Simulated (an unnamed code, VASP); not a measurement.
# One calculation of AlH6, two programs

```
CELL_PARAMETERS angstrom
3.80370 0.00000 0.00000
-1.90185 3.29410 0.00000
0.00000 0.00000 4.09072
ATOMIC_POSITIONS crystal
Al 0.00000 0.00000 0.50000
H 0.63521 0.00000 0.50000
H 0.00000 0.63521 0.50000
H 0.36479 0.36479 0.50000
H 0.36479 0.00000 0.50000
H 0.00000 0.36479 0.50000
H 0.63521 0.63521 0.50000
```

Alike in both runs: task relaxation of cell and atoms; functional PBE; k mesh 6 × 6 × 4; occupations gaussian, width 0.1 eV; no spin polarisation.

|  | VASP | unnamed code |
| --- | --- | --- |
| version | VASP 6.6.1 | unnamed code |
| potentials or method | VASP PAW PBE potentials, release 64 (Al, H_h) | scalar-relativistic, plane waves, PAW |
| plane-wave cutoff (eV) | 1230 | 420 |
| valence electrons in the cell | 9 | 9 |

```tsv
	VASP	unnamed code	unnamed code less VASP
gap on the k mesh at the Fermi level, each at its own relaxed structure (eV)	none	none	-
relaxed volume (Å³/atom)	10.89	12.32	+1.429
relaxed length of the cell vector where the two differ most in proportion (Å)	5.611	5.919	+0.3074
```

A gap of «none» marks a metal or a gap that the smearing closes. One of these differences is far larger than is usual between the two programs; its cause wasn't traced.

The k mesh is coarse, so the values compare programs but aren't converged. Noted on VASP's run: the volume moved by over 15 %.

Run times:

- unnamed code: 20 s of wall time on 1 thread of an Intel Xeon at 2.7 GHz, started by `dft run input.yaml --threads 1 --pin off --max-ram 2560MiB --backend cpu --events-out ev --progress --plain --runs-dir out`.

Each run was timed once on a host shared with other jobs, which can slow it. The unnamed code's time covers its whole relaxation, of 21 steps. The unnamed code was a development build.
